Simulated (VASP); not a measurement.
## MgSn2N2: relaxation of cell and atoms with RPBE

The system is MgSn2N2.

```
CELL_PARAMETERS angstrom
3.36055 0.00000 0.00000
0.00000 3.36055 0.00000
0.00000 0.00000 8.18839
ATOMIC_POSITIONS crystal
Mg 0.50000 0.50000 0.00000
Sn 0.00000 0.00000 0.69214
Sn 0.00000 0.00000 0.30786
N 0.00000 0.50000 0.15270
N 0.50000 0.00000 0.84730
```

```json
{"Program": "VASP 6.6.1", "Task": "relaxation of cell and atoms", "Functional": "RPBE", "Potentials or basis": "VASP PAW PBE potentials, release 64 (Mg, Sn_d, N)", "Cutoff": "600 eV", "k mesh": "3 × 3 × 2", "Occupations": "gaussian, width 0.01 eV", "Spin": "no spin polarisation", "Dipole correction": "no", "Further INCAR settings": "ALGO = Normal; EDIFF = 1e-07; IBRION = 2; EDIFFG = -0.01; NSW = 80; ISIF = 3"}
```

```
Relaxed volume                        : 22.64 Å³/atom
Relaxed cell                          : a = 3.386 Å, b = 3.386 Å, c = 9.873 Å, α = 90.00°, β = 90.00°, γ = 90.00°
Space group after relaxing (to 0.1 Å) : P-4m2 (No. 115)
Energy gained by relaxing             : 70.2 meV/atom
Ionic steps                           : 20
Pressure after relaxing               : 0.0 GPa
Largest force after relaxing          : 0.008 eV/Å
Band gap on the k mesh                : 1.42 eV
```

Forces on the atoms (eV/Å):
```
Mg   0.000  0.000  0.000
Sn   0.000  0.000  0.003
Sn   0.000  0.000 -0.003
N    0.000  0.000 -0.008
N    0.000  0.000  0.008
```

The path:
| step | energy change (eV) | largest force (eV/Å) | pressure (GPa) | volume (Å³) |
| --- | --- | --- | --- | --- |
| 1 | 0.0000 | 0.3189 | 3.60 | 92.47 |
| 2 | -0.0758 | 0.8504 | -0.56 | 98.15 |
| 3 | -0.0762 | 0.8843 | -0.82 | 98.57 |
| 4 | -0.1454 | 0.4484 | -0.78 | 100.73 |
| 5 | -0.1734 | 0.6987 | -0.67 | 102.86 |
| 6 | -0.2453 | 0.4270 | -0.23 | 102.93 |
| 7 | -0.3005 | 0.2023 | 0.67 | 102.95 |
| 8 | -0.3018 | 0.2399 | 0.89 | 102.94 |
| 9 | -0.3275 | 0.1755 | 0.42 | 105.86 |
| 10 | -0.3456 | 0.0975 | -0.07 | 110.14 |
| 11 | -0.3483 | 0.0688 | -0.26 | 112.08 |
| 12 | -0.3485 | 0.0665 | -0.31 | 112.61 |
| 13 | -0.3486 | 0.1530 | 0.63 | 112.30 |
| 14 | -0.3501 | 0.1005 | 0.16 | 112.45 |
| 15 | -0.3503 | 0.1226 | 0.06 | 113.05 |
| 16 | -0.3510 | 0.0182 | 0.10 | 112.77 |
| 17 | -0.3511 | 0.0261 | -0.10 | 113.31 |
| 18 | -0.3512 | 0.0233 | -0.04 | 113.16 |
| 19 | -0.3511 | 0.0410 | 0.05 | 113.20 |
| 20 | -0.3512 | 0.0084 | -0.01 | 113.18 |

Final structure:
```yaml
crystal:
  lattice:
    - [3.38574, 0.00000, 0.00000]
    - [0.00000, 3.38574, 0.00000]
    - [0.00000, 0.00000, 9.87324]
  atoms:
    - { symbol: Mg, position: [0.50000, 0.50000, 0.00000] }
    - { symbol: Sn, position: [0.00000, 0.00000, 0.74213] }
    - { symbol: Sn, position: [0.00000, 0.00000, 0.25787] }
    - { symbol: N, position: [0.00000, 0.50000, 0.12636] }
    - { symbol: N, position: [0.50000, 0.00000, 0.87364] }
```

Levels at points of the mesh, in eV from the valence-band top:
```
           k point  band 16  band 17  band 18  band 19  band 20  band 21  band 22  band 23  band 24
(0.00, 0.00, 0.00)    -1.51    -1.51    -0.95    -0.95     0.00     1.42     2.70     6.67     6.67
(0.00, 0.00, 0.50)    -1.51    -1.51    -0.95    -0.95    -0.56     2.25     2.39     6.09     6.69
```

Wall time 8.9 min on 1 thread of Intel Xeon 8481C, on a shared host, peak memory 0.24 GiB.

Caveat: the k points lie up to 0.62 Å⁻¹ apart in the final cell; the volume moved by over 15 % at a fixed basis, so the end points are rough; the PAW data sets were made with another functional, which shifts forces and pressure a little; spin-orbit coupling is left out, which moves the levels of the heavy elements. A k mesh can miss the band edges.
